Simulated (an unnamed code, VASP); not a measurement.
Ga: VASP beside the unnamed code

The input INCAR:

```
  PREC = Accurate
  ENCUT = 500
  EDIFF = 1E-6
  ISMEAR = -1
  SIGMA = 0.03
  LREAL = False
  LASPH = True
  NELM = 120
  ALGO = Normal
  ISIF = 2
  LWAVE = False
  LCHARG = False
  GGA = PE
  NBANDS = 12
  GGA_COMPAT = False
```

KPOINTS

```
Automatic mesh
0
Gamma
  8 8 8
```

The input POSCAR:

```
Ga
1.0
   -1.6879774911      1.6879774911      1.6879774911
    1.6879774911     -1.6879774911      1.6879774911
    1.6879774911      1.6879774911     -1.6879774911
Ga
1
Direct
    0.0000000000      0.0000000000      0.0000000000
```

Input for the unnamed code:

```yaml
crystal:
  lattice:
    - [-1.6879774911, 1.6879774911, 1.6879774911]
    - [1.6879774911, -1.6879774911, 1.6879774911]
    - [1.6879774911, 1.6879774911, -1.6879774911]
  atoms:
    - { symbol: Ga, position: [0.0, 0.0, 0.0] }
kpoints:
  mp_grid: { grid: [8, 8, 8] }
scf:
  occupations: { method: fermi_dirac, width: 0.03 }
hamiltonian:
  xc: pbe
  pseudopotentials: { kind: all_electron, lapw: { basis_error: 0.00025 } }
output:
  forces: true
  stress: true
  eigenvalues: true
```

Alike in both runs: task single point; functional PBE; k mesh 8 × 8 × 8; occupations fermi-dirac, width 0.03 eV; no spin polarisation.

```csv
,VASP,unnamed code
version,VASP 6.6.1,unnamed code
potentials or method,"VASP PAW PBE potentials, release 64 (Ga_d), cutoff 500 eV","all-electron LAPW, scalar-relativistic"
```

```csv
,VASP,unnamed code,unnamed code less VASP
pressure (GPa),0.1,0.1,-0.03
```

The unnamed code ran all-electron here, and VASP with PAW potentials.

Cost of the runs:

- unnamed code: 2.7 s of wall time on 1 thread of an Arm Neoverse V2, started by `dft run input.yaml --threads 1 --pin off --max-ram 2048MiB --backend cpu --events-out ev --progress --plain --runs-dir out`.

Each time is that of a single run on a host shared with other jobs, which can slow it. A run may also have computed things that aren't shown. The unnamed code was a development build.
